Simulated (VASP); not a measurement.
# Al32Cu (a cell with a defect) in VASP: single point with PBEsol

Aim: the single point of Al32Cu (a cell with a defect) with PBEsol.

Program: VASP 6.6.1. These are calculated values, not measurements. Logs are shortened: lines on timing, memory, paths and dates and some standing lists are left out, and cuts for length are marked.

## (1) The cell of the first run

The cell holds a defect, 33 atoms: a = 8.100 Å, b = 8.100 Å, c = 8.100 Å, α = 90.00°, β = 90.00°, γ = 90.00°.

## (2) Single point, PBEsol

Input file INCAR:

```
PREC     = Accurate       # precision mode
ENCUT    = 520            # plane-wave cutoff, eV
EDIFF    = 1E-6           # SCF threshold, eV
ISMEAR   = 0              # smearing method
SIGMA    = 0.15           # smearing width, eV
LREAL    = Auto         
LASPH    = True           # aspherical terms in the spheres
NELM     = 60             # most SCF steps
ALGO     = Normal         # electronic algorithm
ISIF     = 2              # what is computed and relaxed
LWAVE    = False          # write WAVECAR
LCHARG   = True           # write CHGCAR
GGA      = PS             # functional
LELF     = True           # ELF
LVHAR    = True         
NBANDS   = 76             # bands
```

Input file KPOINTS:

```
regular mesh
0
Gamma
  2 2 2
```

Input file POSCAR:

```
Al32Cu
1.0
    8.1000000000      0.0000000000      0.0000000000
    0.0000000000      8.1000000000      0.0000000000
    0.0000000000      0.0000000000      8.1000000000
Al Cu
32 1
Direct
    0.5034665432     -0.0029644444     -0.0033416049
    0.7504297531      0.2502682716     -0.0096653086
    0.7504453086     -0.0095248148      0.2498322222
   -0.0032839506     -0.0032938272     -0.0036539506
    0.2497602469      0.2497722222     -0.0395619753
    0.5030964198      0.5030837037     -0.0029667901
    0.7501667901      0.7501600000     -0.0034277778
    0.2498359259     -0.0381440741      0.2500916049
    0.5399864198      0.2497602469      0.2501428395
    0.7504261728      0.5097070370      0.2498433333
    0.5036529630     -0.0031630864      0.5032476543
    0.7504419753      0.2502791358      0.5095583951
    0.7501888889     -0.0029218519      0.7498955556
   -0.0029712346      0.5034703704     -0.0033579012
    0.2502803704      0.7504107407     -0.0096644444
   -0.0381007407      0.2498475309      0.2500900000
    0.2497491358      0.5399432099      0.2501420988
    0.5097098765      0.7504069136      0.2498435802
   -0.0034375309     -0.0034470370      0.5035272840
    0.2498100000      0.2498201235      0.5385033333
    0.5033276543      0.5033153086      0.5029056790
    0.7501838272      0.7501762963      0.5030630864
    0.2502948148     -0.0095123457      0.7497481481
    0.5096918519      0.2502628395      0.7497583951
    0.7501603704      0.5035412346      0.7499114815
   -0.0095214815      0.7504258025      0.2498320988
   -0.0031680247      0.5036550617      0.5032625926
    0.2502917284      0.7504222222      0.5095580247
   -0.0095093827      0.2502824691      0.7497479012
    0.2502751852      0.5096882716      0.7497582716
    0.5035537037      0.7501532099      0.7499118519
   -0.0029065432      0.7501816049      0.7498951852
    0.2510207407      0.2509737037      0.2494339506
```

Potentials or basis: VASP PAW PBE potentials, release 64 (Al, Cu).

Command:

```console
cat potpaw_PBE.64/Al/POTCAR potpaw_PBE.64/Cu/POTCAR > POTCAR
mpirun -np 1 vasp_std > vasp.out
```

OUTCAR:

```text
PREC = Accurate
   ENCUT = 520
   EDIFF = 1E-6
   ISMEAR = 0
   LREAL = Auto
   LASPH = True
   NELM = 60
   ISIF = 2
   GGA = PS

 ion  position               nearest neighbor table
   1  0.503  0.997  0.997-  13 2.83   7 2.83  31 2.83  15 2.86  18 2.86  23 2.86  24 2.87   3 2.87
                             2 2.87   9 2.91   5 2.92   8 2.92
   2  0.750  0.250  0.990-   9 2.71  16 2.71  29 2.75  24 2.76  13 2.83  25 2.83  14 2.86   4 2.86
                             6 2.87   1 2.87  10 2.97   3 2.97
   3  0.750  0.990  0.250-   9 2.70  16 2.71  26 2.75  18 2.75  22 2.83   7 2.83   4 2.86  19 2.86
                             1 2.87  11 2.87   2 2.97  12 2.98
   4  0.997  0.997  0.996-  32 2.82  13 2.82   7 2.82   3 2.86  26 2.86   2 2.86  15 2.86  29 2.87
                            23 2.87   5 2.91   8 2.92  16 2.92
   5  0.250  0.250  0.960-  33 2.34  29 2.71  23 2.71  30 2.71  24 2.71   4 2.91  14 2.92   1 2.92
                             6 2.92  16 3.31   8 3.31  17 3.32   9 3.32
   6  0.503  0.503  0.997-   7 2.83  25 2.83  31 2.83  24 2.87  30 2.87  18 2.87  10 2.87  15 2.87
                             2 2.87   9 2.92  17 2.92   5 2.92
   7  0.750  0.750  0.997-   4 2.82  31 2.83  25 2.83  14 2.83   1 2.83  13 2.83  32 2.83  26 2.83
                             3 2.83  10 2.83  18 2.83   6 2.83
   8  0.250  0.962  0.250-  33 2.34  26 2.71  28 2.71  15 2.71  18 2.71  19 2.92   4 2.92  11 2.92
                             1 2.92  16 3.30  20 3.30   5 3.31   9 3.31
   9  0.540  0.250  0.250-  33 2.34   3 2.70  12 2.71   2 2.71  10 2.71  11 2.91   1 2.91  21 2.92
[... 32 lines left out ...]
                            21 2.83   2 2.83  24 2.83   6 2.83
  26  0.990  0.750  0.250-  17 2.71   8 2.71   3 2.75  10 2.75  22 2.83   7 2.83   4 2.86  19 2.86
                            14 2.87  27 2.87  15 2.97  28 2.98
  27  0.997  0.504  0.503-  32 2.82  22 2.82  25 2.83  12 2.86  10 2.86  29 2.86  30 2.86  26 2.87
                            28 2.87  17 2.91  20 2.92  16 2.92
  28  0.250  0.750  0.510-  17 2.71   8 2.71  23 2.75  30 2.75  32 2.83  31 2.83  11 2.86  19 2.86
                            21 2.87  27 2.87  18 2.97  26 2.98
  29  0.990  0.250  0.750-   5 2.71  20 2.71  12 2.75   2 2.75  13 2.83  25 2.83  27 2.86  19 2.86
                            14 2.86   4 2.87  30 2.97  23 2.98
  30  0.250  0.510  0.750-   5 2.71  20 2.71  28 2.75  15 2.76  32 2.83  31 2.83  21 2.86  27 2.86
                             6 2.87  14 2.87  24 2.97  29 2.97
  31  0.504  0.750  0.750-  25 2.82   7 2.83  11 2.83  22 2.83  13 2.83   1 2.83  23 2.83  28 2.83
                            21 2.83  15 2.83  30 2.83   6 2.83
  32  0.997  0.750  0.750-  19 2.82   4 2.82  27 2.82  14 2.83  25 2.83   7 2.83  23 2.83  28 2.83
                            22 2.83  15 2.83  13 2.83  30 2.83
  33  0.251  0.251  0.249-   9 2.34  17 2.34   5 2.34  20 2.34   8 2.34  16 2.34

  LATTYP: Found a simple cubic cell.
 ALAT       =     8.1000000000

  Lattice vectors:

 A1 = (   8.1000000000,   0.0000000000,   0.0000000000)
 A2 = (   0.0000000000,   8.1000000000,   0.0000000000)
 A3 = (   0.0000000000,   0.0000000000,   8.1000000000)

Analysis of symmetry for initial positions (statically):
=====================================================================
 Subroutine PRICEL returns:
 Original cell was already a primitive cell.

 Routine SETGRP: Setting up the symmetry group for a
 simple cubic supercell.

 Subroutine GETGRP returns: Found  1 space group operations
 (whereof  1 operations were pure point group operations)
 out of a pool of 48 trial point group operations.

The static configuration has the point symmetry C_1 .

Analysis of symmetry for dynamics (positions and initial velocities):
=====================================================================
 Subroutine PRICEL returns:
 Original cell was already a primitive cell.

 Routine SETGRP: Setting up the symmetry group for a
 simple cubic supercell.

 Subroutine GETGRP returns: Found  1 space group operations
 (whereof  1 operations were pure point group operations)
 out of a pool of 48 trial point group operations.

The dynamic configuration has the point symmetry C_1 .

 Subroutine INISYM returns: Found  1 space group operations
 (whereof  1 operations are pure point group operations),
 and found     1 'primitive' translations

----------------------------------------------------------------------------------------

                                     Primitive cell

  volume of cell :     531.4410

  direct lattice vectors                    reciprocal lattice vectors
     8.100000000  0.000000000  0.000000000     0.123456790  0.000000000  0.000000000
     0.000000000  8.100000000  0.000000000     0.000000000  0.123456790  0.000000000
[... 88 lines left out ...]
     0.000000000  0.061728395  0.000000000     0.000000000  0.500000000  0.000000000
     0.000000000  0.000000000  0.061728395     0.000000000  0.000000000  0.500000000

  Length of vectors
     0.061728395  0.061728395  0.061728395

  Shift w.r.t. Gamma in fractional coordinates (k-lattice)
     0.000000000  0.000000000  0.000000000

 Subroutine IBZKPT returns following result:
 ===========================================

 Found      8 irreducible k-points:

 Following reciprocal coordinates:
            Coordinates               Weight
  0.000000  0.000000  0.000000      1.000000
  0.500000  0.000000  0.000000      1.000000
  0.000000  0.500000  0.000000      1.000000
  0.000000  0.000000  0.500000      1.000000
  0.500000  0.500000  0.000000      1.000000
  0.000000  0.500000  0.500000      1.000000
  0.500000  0.000000  0.500000      1.000000
  0.500000  0.500000  0.500000      1.000000
   k-points           NKPTS =      8   k-points in BZ     NKDIM =      8   number of bands    NBANDS=     76
   number of dos      NEDOS =    301   number of ions     NIONS =     33
   total plane-waves  NPLWV = 216000
   dimension x,y,z NGX =    60 NGY =   60 NGZ =   60
   dimension x,y,z NGXF=   120 NGYF=  120 NGZF=  120
   ions per type =              32   1
   NGX,Y,Z   is equivalent  to a cutoff of  12.31, 12.31, 12.31 a.u.
   NGXF,Y,Z  is equivalent  to a cutoff of  24.63, 24.63, 24.63 a.u.
 SYSTEM =  unknown system
   PREC   = accura    normal or accurate (medium, high low for compatibility)
   ISTART =      0    job   : 0-new  1-cont  2-samecut
   ICHARG =      2    charge: 1-file 2-atom 10-const
   ISPIN  =      1    spin polarized calculation?
   LNONCOLLINEAR =      F non collinear calculations
   LSORBIT =      F    spin-orbit coupling
   LASPH  =      T    aspherical Exc in radial PAW
   ENCUT  =  520.0 eV  38.22 Ry    6.18 a.u.  15.06 15.06 15.06*2*pi/ulx,y,z
   NELM   =     60;   NELMIN=  2; NELMDL= -5     # of ELM steps
   EDIFF  = 0.1E-05   stopping-criterion for ELM
   LREAL  =      T    real-space projection
   EDIFFG = 0.1E-04   stopping-criterion for IOM
   NSW    =      0    number of steps for IOM
   IBRION =     -1    ionic relax: 0-MD 1-quasi-New 2-CG
   NFREE  =      0    steps in history (QN), initial steepest desc. (CG)
   ISIF   =      2    stress and relaxation
   ISYM   =      2    0-nonsym 1-usesym 2-fastsym
   POTIM  = 0.5000    time-step for ionic-motion
   TEBEG  =    0.0;   TEEND  =   0.0 temperature during run
   PSTRESS=    0.0 pullay stress
   NELECT =     107.0000    total number of electrons
   NUPDOWN=      -1.0000    fix difference up-down
   EMIN   =  10.00;   EMAX   =-10.00  energy-range for DOS
   EFERMI =   0.00;   METHOD = LEGACY
   ISMEAR =     0;   SIGMA  =   0.15  broadening in eV -4-tet -1-fermi 0-gaus
   EFERMI_NEDOS =   21; number of points for ismear=-14 and -15
   IALGO  =     38    algorithm
   IMIX   =      4    mixing-type and parameters
     AMIX     =   0.40;   BMIX     =  1.00
     AMIX_MAG =   1.60;   BMIX_MAG =  1.00
  volume/ion in A,a.u.               =      16.10       108.68
  Fermi-wavevector in a.u.,A,eV,Ry     =   0.959513  1.813218 12.526422  0.920666
  Thomas-Fermi vector in A             =   2.088716
   LORBIT       =      0    0 simple, 1 ext, 2 COOP (PROOUT), +10 PAW based schemes
   GGA     = PS    functional components
   LHFCALC =     F    Hartree Fock is set to
   AEXX    =    0.0000 exact exchange contribution
   IVDW    =     0    specifies the selected vdW correction
   LEPSILON=     F    determine dielectric tensor
   LRPA    =     F    only Hartree local field effects (RPA)
 non-spin polarized calculation
 Gauss-broadening in eV      SIGMA  =   0.15
  energy-cutoff  :      520.00
  volume of cell :      531.44
 maximum number of plane-waves:     14400
   NGX = 31   NGY = 31   NGZ = 31

 number of electron     106.9999991 magnetization

 Free energy of the ion-electron system (eV)
  ---------------------------------------------------
  ext. energy  EPLUGINS =         0.00000000
  ---------------------------------------------------
  free energy    TOTEN  =      -134.53655823 eV

  energy without entropy =     -134.38297120  energy(sigma->0) =     -134.45976471

 E-fermi :   7.7446     XC(G=0): -10.3625

 val. band max:        7.7349795502   @ k =   0.0000   0.0000   0.5000
 cond. band min:       7.9130597229   @ k =   0.0000   0.0000   0.0000
 fundamental gap:      0.1780801727
 Fermi energy:         7.7445984180

 k-point     1 :       0.0000    0.0000    0.0000
  band No.  band energies     occupation
      1      -3.1147      2.00000
      2      -1.0326      2.00000
      3      -1.0325      2.00000
      4      -0.8118      2.00000
      5      -0.7941      2.00000
      6      -0.7940      2.00000
[... 533 lines left out ...]
     64      11.1674      0.00000
     65      11.3380      0.00000
 [bands above 65 left out]

------------------------ aborting loop because EDIFF is reached ----------------------------------------

  FORCE on cell =-STRESS in cart. coord.  units (eV):
  Direction    XX          YY          ZZ          XY          YZ          ZX
  --------------------------------------------------------------------------------------
  -------------------------------------------------------------------------------------
  Total        4.3273261      4.3272022      4.3265945     -0.0058690      0.0040037      0.0035143
  in kB       13.0459332     13.0455595     13.0437275     -0.0176938      0.0120703      0.0105949
  external PRESSURE =      13.0450734 kB  Pullay stress =       0.0000000 kB

 VOLUME and BASIS-vectors are now :
 -----------------------------------------------------------------------------
  energy-cutoff  :      520.00
  volume of cell :      531.44
      direct lattice vectors                 reciprocal lattice vectors
     8.100000000  0.000000000  0.000000000     0.123456790  0.000000000  0.000000000
     0.000000000  8.100000000  0.000000000     0.000000000  0.123456790  0.000000000
     0.000000000  0.000000000  8.100000000     0.000000000  0.000000000  0.123456790

 POSITION                                       TOTAL-FORCE (eV/Angst)
 -----------------------------------------------------------------------------------
      4.07808      8.07599      8.07293         0.016036     -0.015076     -0.015413
      6.07848      2.02717      8.02171         0.001746     -0.000790     -0.003717
      6.07861      8.02285      2.02364         0.001724     -0.003340      0.000430
      8.07340      8.07332      8.07040        -0.012577     -0.012507     -0.013088
      2.02306      2.02315      7.77955         0.003053      0.003093     -0.009005
      4.07508      4.07498      8.07597         0.018925      0.019106     -0.020857
[... 25 lines left out ...]
      8.07646      6.07647      6.07415        -0.003567     -0.003902      0.002222
      2.03327      2.03289      2.02041         0.006856      0.006599     -0.004435
 -----------------------------------------------------------------------------------
    total drift:                                0.009694      0.008898     -0.002042

  FREE ENERGIE OF THE ION-ELECTRON SYSTEM (eV)
  ---------------------------------------------------
  free  energy   TOTEN  =      -134.5365582284 eV

  energy  without entropy=     -134.3829711957  energy(sigma->0) =     -134.45976471
```

It took 10 min on 1 thread of Intel Xeon Platinum 8259CL at 2.50GHz (Skylake/Cascade Lake), shared host; peak memory 0.58 GiB.

What came out:

- Free energy: -134.5366 eV
- Pressure: 1.3 GPa
- Largest force: 0.034 eV/Å
- Band gap on the k mesh: zero (an odd number of electrons rules out a gap without spin polarisation)

Forces on the atoms (eV/Å):
```
Al   0.016 -0.015 -0.015
Al   0.002 -0.001 -0.004
Al   0.002 -0.003  0.000
Al  -0.013 -0.013 -0.013
Al   0.003  0.003 -0.009
Al   0.019  0.019 -0.021
Al  -0.004 -0.004  0.003
Al   0.004 -0.023 -0.002
Al   0.006  0.003 -0.002
Al   0.002  0.004  0.001
Al   0.014 -0.012  0.014
Al   0.002 -0.001  0.004
Al  -0.004 -0.004  0.002
Al  -0.015  0.016 -0.015
Al   0.000  0.001 -0.004
Al  -0.024  0.004 -0.002
Al   0.004  0.007 -0.002
Al   0.005  0.001  0.000
Al  -0.011 -0.011  0.011
Al   0.004  0.004  0.017
Al   0.017  0.017  0.017
Al  -0.004 -0.004  0.002
Al   0.000 -0.004 -0.001
Al   0.006  0.000  0.000
Al  -0.005 -0.005  0.002
Al  -0.003  0.002  0.000
Al  -0.013  0.014  0.014
Al  -0.001  0.002  0.004
Al  -0.004  0.000 -0.001
Al   0.000  0.006  0.000
Al  -0.006 -0.004  0.002
Al  -0.004 -0.004  0.002
Cu   0.007  0.007 -0.004
```

Caveat: the k points lie up to 0.39 Å⁻¹ apart, too coarse for converged energies and pressures of a metal; the PAW data sets were made with another functional, which shifts forces and pressure a little.

The gap in the log of VASP goes by the Fermi energy; the results here count the filled bands.